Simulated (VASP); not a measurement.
Wanted: the native input for a VASP 6.6.1 run.

```yaml
Task: relaxation of shape and atoms at fixed volume
Functional: PBE
Potentials_or_basis: VASP PAW PBE potentials, release 64 (Fe)
Cutoff: 600 eV
k_mesh: 21 × 21 × 12
Occupations: gaussian, width 0.1 eV
Spin: no spin polarisation
Dipole_correction: no
Further_INCAR_settings: ALGO = Normal; EDIFF = 1e-06; IBRION = 2; EDIFFG = -0.01; NSW = 50; ISIF = 4
```

The structure of Fe lies in POSCAR:

```
Fe
1.0
    2.4850021622      0.0000000000      0.0000000000
   -1.2425010811      2.1520750009      0.0000000000
    0.0000000000      0.0000000000      3.9284664266
Fe
2
Direct
    0.3333333333      0.6666666667      0.2500000000
    0.6666666667      0.3333333333      0.7500000000
```

This isn't the form of Fe at room conditions, which is bcc.

These files were run (other wordings do the same):

INCAR

```
  PREC = Accurate
  ENCUT = 600
  EDIFF = 1E-6
  ISMEAR = 0
  SIGMA = 0.1
  LREAL = False
  LASPH = True
  NELM = 60
  ALGO = Normal
  ISIF = 4
  LWAVE = False
  LCHARG = False
  GGA = PE
  IBRION = 2
  NSW = 50
  EDIFFG = -0.01
```

KPOINTS

```
regular mesh
0
Gamma
  21 21 12
```

Potentials or basis: VASP PAW PBE potentials, release 64 (Fe).

Run with:

```console
$ cat potpaw_PBE.64/Fe/POTCAR > POTCAR
$ mpirun -np 1 vasp_std > vasp.out
```

It gave:

```
Energy gained by relaxing : 0.0 meV/atom
Ionic steps               : 2
Pressure after relaxing   : -8.6 GPa
Band gap on the k mesh    : zero (bands 8 and 9 overlap by 1.79 eV)
```

Caveat: the run has no spin polarisation.

Wall time 39 s on 1 thread of Intel(R) Xeon(R) 6975P-C (Granite Rapids) (shared host), peak memory 0.22 GiB.
